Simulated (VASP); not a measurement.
Runs of VASP 6.6.1 on TlBr. The structure is that of space group Pm-3m (No. 221), or close to it. The cells are those of the table. 

| level | cell | k mesh | cutoff (eV) | smearing | gap on the mesh (eV) | pressure (GPa) |
| --- | --- | --- | --- | --- | --- | --- |
| r2SCAN | a = 4.052 Å, 2 atoms | 6 × 6 × 6 | 550 | gaussian 0.05 eV | 2.43 | -0.9 |
| r2SCAN | a = 3.996 Å, 2 atoms | 6 × 6 × 6 | 550 | tetrahedron | 2.33 | 0.0 |
| r2SCAN | a = 3.996 Å, 2 atoms | 6 × 6 × 6 | 550 | gaussian 0.05 eV | 2.33 | 0.0 |
| r2SCAN | a = 4.088 Å, 2 atoms | 6 × 6 × 6 | 550 | gaussian 0.05 eV | (c) | (b) |
| PBE | a = 4.052 Å, 2 atoms | 6 × 6 × 6 | 500 | gaussian 0.05 eV | 2.00 | 0.0 |
| r2SCAN | a = 3.996 Å, 2 atoms | 6 × 6 × 6 | 550 | methfessel-paxton 0.05 eV | 2.33 | 0.0 |
| r2SCAN | a = 3.970 Å, 2 atoms | 6 × 6 × 6 | 550 | gaussian 0.05 eV | 2.28 | 0.5 |
| r2SCAN | a = 4.023 Å, 2 atoms | 6 × 6 × 6 | 550 | gaussian 0.05 eV | 2.38 | -0.5 |
| r2SCAN | a = 3.942 Å, 2 atoms | 6 × 6 × 6 | 550 | gaussian 0.05 eV | 2.23 | 1.1 |
| PBE | a = 3.994 Å, 2 atoms | 6 × 6 × 6 | 500 | gaussian 0.05 eV | 1.89 | 0.9 |
| r2SCAN | a = 4.044 Å, 2 atoms | 6 × 6 × 6 | 550 | gaussian 0.05 eV | 2.42 | -0.8 |
| revPBE | a = 3.996 Å, 2 atoms | 8 × 8 × 8 | 500 | methfessel-paxton 0.025 eV | (a) | 2.3 |

Alike in all rows: task single point; potentials or basis VASP PAW PBE potentials, release 64 (Tl_d, Br); no spin polarisation.

**Question.** Estimate the missing entries.

**Answer.** (a) 2.01; (b) -1.4; (c) 2.49.

Caveats: spin-orbit coupling is left out, which moves the levels of the heavy elements; the PAW data sets were made with another functional, which shifts forces and pressure a little (at least some runs).

A k mesh can miss the band edges, and the runs leave out spin-orbit coupling on Br, Tl.

Wall times with 2 atoms in the input: PBE single point (2 runs), 13 to 14 s each; revPBE single point, 15 s; r2SCAN single point (9 runs), 27 to 61 s each. They ran on one MPI rank of Intel Xeon 6975P-C (Granite Rapids). Launch command: `mpirun -np 1 vasp_std > vasp.out`. This isn't a like-for-like benchmark. The hosts were shared with other jobs, which can slow a run.
